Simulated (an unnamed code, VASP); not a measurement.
## SiO2 in VASP and in the unnamed code

File INCAR:

```
SYSTEM = SiO2
PREC = Accurate ; ENCUT = 520
EDIFF = 1E-6 ; ISMEAR = 0
SIGMA = 0.05 ; LREAL = .FALSE.
LASPH = .TRUE. ; NELM = 60
ALGO = Normal ; ISIF = 2
LWAVE = .FALSE. ; LCHARG = .FALSE.
GGA = CA ; NBANDS = 25
```

File KPOINTS:

```
Automatic mesh
0
G
  6 6 10
  0 0 0
```

File POSCAR:

```
SiO2
1.0
    3.9155720391      0.0000000000      0.0000000000
    0.0000000000      3.9155720391      0.0000000000
    0.0000000000      0.0000000000      2.9010473238
Si O
2 4
Direct
    0.5000000000      0.5000000000      0.5000000000
    0.0000000000      0.0000000000      0.0000000000
    0.6944252994      0.6944252994      0.0000000000
    0.1944252994      0.8055747006      0.5000000000
    0.3055747006      0.3055747006      0.0000000000
    0.8055747006      0.1944252994      0.5000000000
```

Input for the unnamed code:

```yaml
crystal:
  lattice:
    - [3.9155720391, 0.0, 0.0]
    - [0.0, 3.9155720391, 0.0]
    - [0.0, 0.0, 2.9010473238]
  atoms:
    - { symbol: Si, position: [0.5, 0.5, 0.5] }
    - { symbol: Si, position: [0.0, 0.0, 0.0] }
    - { symbol: O, position: [0.6944252994, 0.6944252994, 0.0] }
    - { symbol: O, position: [0.1944252994, 0.8055747006, 0.5] }
    - { symbol: O, position: [0.3055747006, 0.3055747006, 0.0] }
    - { symbol: O, position: [0.8055747006, 0.1944252994, 0.5] }
basis:
  ecutwfc: 520.0
kpoints:
  mp_grid: { grid: [6, 6, 10] }
hamiltonian:
  xc: lda
  pseudopotentials: { kind: paw, paw: { folder: soft_1 } }
scf:
  occupations: { method: gaussian, width: 0.05 }
output:
  forces: true
  stress: true
  eigenvalues: true
```

Alike in both runs: task single point; functional LDA; k mesh 6 × 6 × 10; occupations gaussian, width 0.05 eV; no spin polarisation.

|  | VASP | unnamed code |
| --- | --- | --- |
| version | VASP 6.6.1 | unnamed code |
| potentials or method | VASP PAW LDA potentials, release 64 (Si, O), cutoff 520 eV | scalar-relativistic, plane waves, PAW |
| valence electrons in the cell | 32 | 32 |

```csv
,VASP,unnamed code,unnamed code less VASP
gap on the k mesh at the Fermi level (eV),4.92,4.97,+0.048
least direct gap on the mesh (eV),4.92,4.97,+0.048
pressure (GPa),11.1,9.9,-1.14
"traceless stress, the component that is largest in VASP (GPa)",-41.33,-41.22,+0.109
rms of the force components (eV/Å),0.298,0.313,+0.0146
```

LDA's correlation is that of Perdew and Zunger in VASP and of Perdew and Wang (1992) in the unnamed code. Atom by atom the forces differ by 0.015 eV/Å (rms over components).

How long it took:

- unnamed code: 4.2 s of wall time on 2 threads of an Arm Neoverse N1, started by `dft run input.yaml --threads 2 --pin off --max-ram 4096MiB --backend cpu --events-out ev --progress --plain --runs-dir out`.

Each run was timed once on a shared host, so it is rough. A run may also have computed things that aren't shown. The unnamed code was a development build.
